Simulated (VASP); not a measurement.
# N (P6_3/mmc) in VASP: notebook

N is run at these levels: LDA; tasks: single point.

Program: VASP 6.6.1. These are calculated values, not measurements. Logs are shortened: lines on timing, memory, paths and dates and some standing lists are left out, and cuts for length are marked.

## Step 1: The cell of the first run

The structure is hexagonal, space group P6_3/mmc (No. 194). The conventional cell has a = 3.575 Å, b = 3.575 Å, c = 6.067 Å, α = 90.00°, β = 90.00°, γ = 120.00°. N (site symmetry -6m2) has 12 N at 3.57 to 3.67 Å within 4.7 Å.

## Step 2: Single point, LDA, collinear spin, ferromagnetic start (strain -0.015 along x and y, +0.030 along z)

Contents of INCAR:

```
SYSTEM = N
PREC = Accurate
ENCUT = 520
EDIFF = 1E-6
ISMEAR = 0
SIGMA = 0.05
LREAL = .False.
LASPH = .True.
NELM = 150
ALGO = Normal
ISIF = 2
LWAVE = .False.
LCHARG = .True.
ISPIN = 2
MAGMOM = 3.18 3.18
LORBIT = 11
LELF = .True.
LVHAR = .True.
NBANDS = 16
```

Contents of KPOINTS:

```
Automatic mesh
0
Gamma
  12 12 6
  0 0 0
```

Contents of POSCAR:

```
N
1.0
    3.5745666249      0.0000000000      0.0000000000
   -1.7872833124      3.0956655047      0.0000000000
    0.0000000000      0.0000000000      6.0667000000
N
2
Direct
    0.3333333333      0.6666666667      0.2500000000
    0.6666666667      0.3333333333      0.7500000000
```

Potentials or basis: VASP PAW LDA potentials, release 64 (N).

On the command line:

```bash
cat potpaw_LDA.64/N/POTCAR > POTCAR
mpirun -np 1 vasp_std > vasp.out
```

OUTCAR:

```text
SYSTEM = N
   PREC = Accurate
   ENCUT = 520
   EDIFF = 1E-6
   ISMEAR = 0
   LREAL = .False.
   LASPH = .True.
   NELM = 150
   ISIF = 2
   ISPIN = 2
   LORBIT = 11

 ion  position               nearest neighbor table
   1  0.333  0.667  0.250-
   2  0.667  0.333  0.750-

  LATTYP: Found a hexagonal cell.
 ALAT       =     3.5745666249
 C/A-ratio  =     1.6971847602

  Lattice vectors:

 A1 = (   3.5745666249,   0.0000000000,   0.0000000000)
 A2 = (  -1.7872833124,   3.0956655047,   0.0000000000)
 A3 = (   0.0000000000,   0.0000000000,   6.0667000000)

Analysis of symmetry for initial positions (statically):
=====================================================================
 Subroutine PRICEL returns:
 Original cell was already a primitive cell.

 Routine SETGRP: Setting up the symmetry group for a
 hexagonal supercell.

 Subroutine GETGRP returns: Found 24 space group operations
 (whereof 12 operations were pure point group operations)
 out of a pool of 24 trial point group operations.

The static configuration has the point symmetry D_3d.
 The point group associated with its full space group is D_6h.

Analysis of symmetry for dynamics (positions and initial velocities):
=====================================================================
 Subroutine PRICEL returns:
 Original cell was already a primitive cell.

 Routine SETGRP: Setting up the symmetry group for a
 hexagonal supercell.

 Subroutine GETGRP returns: Found 24 space group operations
 (whereof 12 operations were pure point group operations)
 out of a pool of 24 trial point group operations.

The dynamic configuration has the point symmetry D_3d.
 The point group associated with its full space group is D_6h.

Analysis of structural, dynamic, and magnetic symmetry:
=====================================================================
 Subroutine PRICEL returns:
 Original cell was already a primitive cell.

 Routine SETGRP: Setting up the symmetry group for a
 hexagonal supercell.

 Subroutine GETGRP returns: Found 24 space group operations
 (whereof 12 operations were pure point group operations)
 out of a pool of 24 trial point group operations.

The overall configuration has the point symmetry D_3d.
 The point group associated with its full space group is D_6h.

 Subroutine INISYM returns: Found 24 space group operations
 (whereof 12 operations are pure point group operations),
 and found     1 'primitive' translations

----------------------------------------------------------------------------------------

                                     Primitive cell

  volume of cell :      67.1321

  direct lattice vectors                    reciprocal lattice vectors
     3.574566625  0.000000000  0.000000000     0.279754193  0.161516158  0.000000000
    -1.787283312  3.095665505  0.000000000     0.000000000  0.323032317  0.000000000
     0.000000000  0.000000000  6.066700000     0.000000000  0.000000000  0.164834259

  length of vectors
     3.574566625  3.574566625  6.066700000     0.323032317  0.323032317  0.164834259

  position of ions in fractional coordinates (direct lattice)
     0.333333333  0.666666667  0.250000000
     0.666666667  0.333333333  0.750000000

  ion indices of the primitive-cell ions
   primitive index   ion index
                 1           1
                 2           2

----------------------------------------------------------------------------------------

 KPOINTS: Automatic mesh

Automatic generation of k-mesh.
 Grid dimensions read from file:
 generate k-points for:   12   12    6

 Generating k-lattice:

  Cartesian coordinates                     Fractional coordinates (reciprocal lattice)
     0.023312849  0.013459680  0.000000000     0.083333333  0.000000000  0.000000000
     0.000000000  0.026919360  0.000000000     0.000000000  0.083333333  0.000000000
     0.000000000  0.000000000  0.027472377     0.000000000  0.000000000  0.166666667

  Length of vectors
     0.026919360  0.026919360  0.027472377

  Shift w.r.t. Gamma in fractional coordinates (k-lattice)
     0.000000000  0.000000000  0.000000000

 Subroutine IBZKPT returns following result:
 ===========================================

 Found     76 irreducible k-points:

 Following reciprocal coordinates:
            Coordinates               Weight
  0.000000  0.000000  0.000000      1.000000
  0.083333  0.000000  0.000000      6.000000
  0.166667 -0.000000  0.000000      6.000000
  0.250000 -0.000000  0.000000      6.000000
  0.333333 -0.000000  0.000000      6.000000
  0.416667 -0.000000  0.000000      6.000000
[... 16 lines left out ...]
  0.250000 -0.000000  0.166667     12.000000
  0.333333 -0.000000  0.166667     12.000000
 [... further k-points ...]
   k-points           NKPTS =     76   k-points in BZ     NKDIM =     76   number of bands    NBANDS=     16
   number of dos      NEDOS =    301   number of ions     NIONS =      2
   total plane-waves  NPLWV =  37632
   dimension x,y,z NGX =    28 NGY =   28 NGZ =   48
   dimension x,y,z NGXF=    56 NGYF=   56 NGZF=   96
   ions per type =               2
   NGX,Y,Z   is equivalent  to a cutoff of  13.02, 13.02, 13.15 a.u.
   NGXF,Y,Z  is equivalent  to a cutoff of  26.04, 26.04, 26.31 a.u.
 SYSTEM =  N
   PREC   = accura    normal or accurate (medium, high low for compatibility)
   ISTART =      0    job   : 0-new  1-cont  2-samecut
   ICHARG =      2    charge: 1-file 2-atom 10-const
   ISPIN  =      2    spin polarized calculation?
   LNONCOLLINEAR =      F non collinear calculations
   LSORBIT =      F    spin-orbit coupling
   LASPH  =      T    aspherical Exc in radial PAW
   ENCUT  =  520.0 eV  38.22 Ry    6.18 a.u.   6.65  6.65 11.28*2*pi/ulx,y,z
   NELM   =    150;   NELMIN=  2; NELMDL= -5     # of ELM steps
   EDIFF  = 0.1E-05   stopping-criterion for ELM
   LREAL  =      F    real-space projection
   EDIFFG = 0.1E-04   stopping-criterion for IOM
   NSW    =      0    number of steps for IOM
   IBRION =     -1    ionic relax: 0-MD 1-quasi-New 2-CG
   NFREE  =      0    steps in history (QN), initial steepest desc. (CG)
   ISIF   =      2    stress and relaxation
   ISYM   =      2    0-nonsym 1-usesym 2-fastsym
   POTIM  = 0.5000    time-step for ionic-motion
   TEBEG  =    0.0;   TEEND  =   0.0 temperature during run
   PSTRESS=    0.0 pullay stress
   NELECT =      10.0000    total number of electrons
   NUPDOWN=      -1.0000    fix difference up-down
   EMIN   =  10.00;   EMAX   =-10.00  energy-range for DOS
   EFERMI =   0.00;   METHOD = LEGACY
   ISMEAR =     0;   SIGMA  =   0.05  broadening in eV -4-tet -1-fermi 0-gaus
   EFERMI_NEDOS =   21; number of points for ismear=-14 and -15
   IALGO  =     38    algorithm
   IMIX   =      4    mixing-type and parameters
     AMIX     =   0.40;   BMIX     =  1.00
     AMIX_MAG =   1.60;   BMIX_MAG =  1.00
  volume/ion in A,a.u.               =      33.57       226.51
  Fermi-wavevector in a.u.,A,eV,Ry     =   0.867824  1.639949 10.246793  0.753118
  Thomas-Fermi vector in A             =   1.986413
   LORBIT       =     11    0 simple, 1 ext, 2 COOP (PROOUT), +10 PAW based schemes
   GGA     = CA    functional components
   LHFCALC =     F    Hartree Fock is set to
   AEXX    =    0.0000 exact exchange contribution
   IVDW    =     0    specifies the selected vdW correction
   LEPSILON=     F    determine dielectric tensor
   LRPA    =     F    only Hartree local field effects (RPA)
 spin polarized calculation
 Gauss-broadening in eV      SIGMA  =   0.05
  energy-cutoff  :      520.00
  volume of cell :       67.13
 maximum number of plane-waves:      1840
 NGX is ok and might be reduce to    28

 number of electron      10.0000000 magnetization       5.9998419

 Free energy of the ion-electron system (eV)
  ---------------------------------------------------
  ext. energy  EPLUGINS =         0.00000000
  ---------------------------------------------------
  free energy    TOTEN  =        -5.90062298 eV

  energy without entropy =       -5.90062298  energy(sigma->0) =       -5.90062298

 E-fermi :  -5.1207     XC(G=0):  -6.1249

 val. band max:       -5.3690466892   @ k =   0.0000   0.0000   0.0000
 cond. band min:      -3.2945501323   @ k =   0.0000   0.0000   0.0000
 fundamental gap:      2.0744965569
 Fermi energy:        -5.1206729439

 spin component 1

 k-point     1 :       0.0000    0.0000    0.0000
  band No.  band energies     occupation
      1     -17.4508      1.00000
      2     -17.1580      1.00000
      3      -6.6962      1.00000
      4      -5.4738      1.00000
      5      -5.4738      1.00000
      6      -5.4387      1.00000
[... 8 lines left out ...]
     15      13.3134      0.00000
     16      13.3134      0.00000

 k-point     2 :       0.0833    0.0000    0.0000
  band No.  band energies     occupation
      1     -17.4313      1.00000
      2     -17.1470      1.00000
      3      -6.6632      1.00000
      4      -5.5509      1.00000
      5      -5.4945      1.00000
      6      -5.4528      1.00000
[... 8 lines left out ...]
     15      12.5563      0.00000
     16      13.5091      0.00000

 k-point     3 :       0.1667   -0.0000    0.0000
  band No.  band energies     occupation
      1     -17.3764      1.00000
      2     -17.1171      1.00000
      3      -6.5688      1.00000
      4      -5.7661      1.00000
      5      -5.6602      1.00000
      6      -5.5478      1.00000
[... 8 lines left out ...]
     15      12.2059      0.00000
     16      12.7900      0.00000
[... 362 lines left out ...]
 k-point    23 :       0.2500   -0.0000    0.1667
  band No.  band energies     occupation
      1     -17.2833      1.00000
      2     -17.0934      1.00000
      3      -6.4086      1.00000
      4      -6.0457      1.00000
      5      -5.9249      1.00000
      6      -5.6045      1.00000
[... 8 lines left out ...]
     15      12.3009      0.00000
     16      12.6804      0.00000

 k-point    24 :       0.3333   -0.0000    0.1667
  band No.  band energies     occupation
      1     -17.2007      1.00000
      2     -17.0548      1.00000
      3      -6.4147      1.00000
      4      -6.2434      1.00000
      5      -6.0772      1.00000
      6      -5.6677      1.00000
[... 8 lines left out ...]
     15      12.2370      0.00000
     16      12.4022      0.00000

 [... further k-points ...]

 spin component 2

 k-point     1 :       0.0000    0.0000    0.0000
  band No.  band energies     occupation
      1     -13.4401      1.00000
      2     -12.9881      1.00000
      3      -3.2946      0.00000
      4      -1.2599      0.00000
      5      -1.2599      0.00000
      6      -1.2023      0.00000
[... 8 lines left out ...]
     15      14.6942      0.00000
     16      14.6942      0.00000

 k-point     2 :       0.0833    0.0000    0.0000
  band No.  band energies     occupation
      1     -13.4114      1.00000
      2     -12.9718      1.00000
      3      -3.2425      0.00000
      4      -1.3976      0.00000
      5      -1.2944      0.00000
      6      -1.2635      0.00000
[... 8 lines left out ...]
     15      13.8336      0.00000
     16      14.7322      0.00000

 k-point     3 :       0.1667   -0.0000    0.0000
  band No.  band energies     occupation
      1     -13.3302      1.00000
      2     -12.9278      1.00000
      3      -3.0924      0.00000
      4      -1.7852      0.00000
      5      -1.6167      0.00000
      6      -1.3816      0.00000
[... 8 lines left out ...]
     15      13.6196      0.00000
     16      14.1148      0.00000
[... 362 lines left out ...]
 k-point    23 :       0.2500   -0.0000    0.1667
  band No.  band energies     occupation
      1     -13.1902      1.00000
      2     -12.8942      1.00000
      3      -2.8344      0.00000
      4      -2.2721      0.00000
      5      -2.0191      0.00000
      6      -1.4722      0.00000
[... 8 lines left out ...]
     15      13.7904      0.00000
     16      13.9718      0.00000

 k-point    24 :       0.3333   -0.0000    0.1667
  band No.  band energies     occupation
      1     -13.0642      1.00000
      2     -12.8363      1.00000
      3      -2.8300      0.00000
      4      -2.5660      0.00000
      5      -2.2593      0.00000
      6      -1.5713      0.00000
[... 8 lines left out ...]
     15      13.4825      0.00000
     16      14.0240      0.00000

 [... further k-points ...]

------------------------ aborting loop because EDIFF is reached ----------------------------------------

  FORCE on cell =-STRESS in cart. coord.  units (eV):
  Direction    XX          YY          ZZ          XY          YZ          ZX
  --------------------------------------------------------------------------------------
  -------------------------------------------------------------------------------------
  Total       -0.1551185     -0.1551185     -0.1758201     -0.0000000     -0.0000000      0.0000000
  in kB       -3.7020670     -3.7020670     -4.1961334     -0.0000000     -0.0000000      0.0000000
  external PRESSURE =      -3.8667558 kB  Pullay stress =       0.0000000 kB

 VOLUME and BASIS-vectors are now :
 -----------------------------------------------------------------------------
  energy-cutoff  :      520.00
  volume of cell :       67.13
      direct lattice vectors                 reciprocal lattice vectors
     3.574566625  0.000000000  0.000000000     0.279754193  0.161516158  0.000000000
    -1.787283312  3.095665505  0.000000000     0.000000000  0.323032317  0.000000000
     0.000000000  0.000000000  6.066700000     0.000000000  0.000000000  0.164834259

 POSITION                                       TOTAL-FORCE (eV/Angst)
 -----------------------------------------------------------------------------------
     -0.00000      2.06378      1.51667         0.000000      0.000000      0.000000
      1.78728      1.03189      4.55002        -0.000000      0.000000     -0.000000
 -----------------------------------------------------------------------------------
    total drift:                               -0.000000      0.000000      0.000000

  FREE ENERGIE OF THE ION-ELECTRON SYSTEM (eV)
  ---------------------------------------------------
  free  energy   TOTEN  =        -5.9006229841 eV

  energy  without entropy=       -5.9006229841  energy(sigma->0) =       -5.90062298

 total charge

# of ion       s       p       d       tot
------------------------------------------
    1        1.352   1.888   0.000   3.240
    2        1.352   1.888   0.000   3.240
--------------------------------------------------
tot          2.704   3.776   0.000   6.480

 magnetization (x)

# of ion       s       p       d       tot
------------------------------------------
    1        0.037   1.888   0.000   1.925
    2        0.037   1.888   0.000   1.925
--------------------------------------------------
tot          0.075   3.775   0.000   3.850
```

It took 2.5 min on 1 thread of AMD EPYC 7R43 (Zen 3), shared host; peak memory 0.19 GiB.

Results:

| Property | Result |
| --- | --- |
| Free energy | -5.9006 eV |
| Pressure | -0.4 GPa |
| Band gap on the k mesh | 2.07 eV |
| Net moment | 6.00 μB per cell |
| Site moments | N +1.93 μB |
| Valence electrons inside the program's atomic spheres | N 3.24 |

Caveat: the cell differs from its parent crystal (strain -0.015 along x and y, +0.030 along z); the nearest neighbours stand farther apart than a usual bond.

(Part 1 of 2 ends here.)
